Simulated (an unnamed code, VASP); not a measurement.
# Two plane-wave programs on LiOs2

```
CELL_PARAMETERS angstrom
-1.38050 1.85355 3.97047
1.38050 -1.85355 3.97047
1.38050 1.85355 -3.97047
ATOMIC_POSITIONS crystal
Li 0.00000 0.00000 0.00000
Os 0.67742 0.67742 0.00000
Os 0.32258 0.32258 0.00000
```

Change from the starting cell: the structure that the rattled cell fell into.

Alike in both runs: task relaxation of cell and atoms; functional PBE; k mesh 8 × 8 × 8; occupations gaussian, width 0.1 eV; no spin polarisation.

|  | VASP | unnamed code |
| --- | --- | --- |
| version | VASP 6.6.1 | unnamed code |
| potentials or method | VASP PAW PBE potentials, release 64 (Li_sv, Os) | scalar-relativistic, plane waves, PAW |
| plane-wave cutoff (eV) | 600 | 420 |
| valence electrons in the cell | 19 | 35 |

The unnamed code gave:

| Property | Result |
| --- | --- |
| gap on the k mesh at the Fermi level, each at its own relaxed structure (eV) | none |
| relaxed volume (Å³/atom) | 13.39 |
| relaxed length of the cell vector where the two differ most in proportion (Å) | 4.535 |

Q: What did VASP give for the same quantities?

A: gap on the k mesh at the Fermi level, each at its own relaxed structure (eV): none; relaxed volume (Å³/atom): 13.41; relaxed length of the cell vector where the two differ most in proportion (Å): 4.540.

A gap of «none» marks a metal or a gap that the smearing closes. VASP's potentials hold 19 valence electrons a cell and the unnamed code's 35, so a difference there can come from the potentials and not from the codes.

Spin-orbit coupling is off throughout. Noted on VASP's run: the cutoff is under 1.25 times that of the potentials, so the pressure is a little rough.

How long it took:

|  | VASP | unnamed code |
| --- | --- | --- |
| wall time | not given | 24 s |
| run on | 1 core | 1 thread |
| processor | virtual AMD Turin | AMD EPYC 7B13 (Zen 3) |
| launch command | `mpirun -np 1 vasp_std > vasp.out` | `dft run input.yaml --threads 1 --pin off --max-ram 2560MiB --backend cpu --events-out ev --progress --plain --runs-dir out` |

Each time is that of a single run on a host shared with other jobs, which can slow it. The unnamed code's time covers its whole relaxation, of 8 steps. The unnamed code was a development build. These times show the scale of the cost.
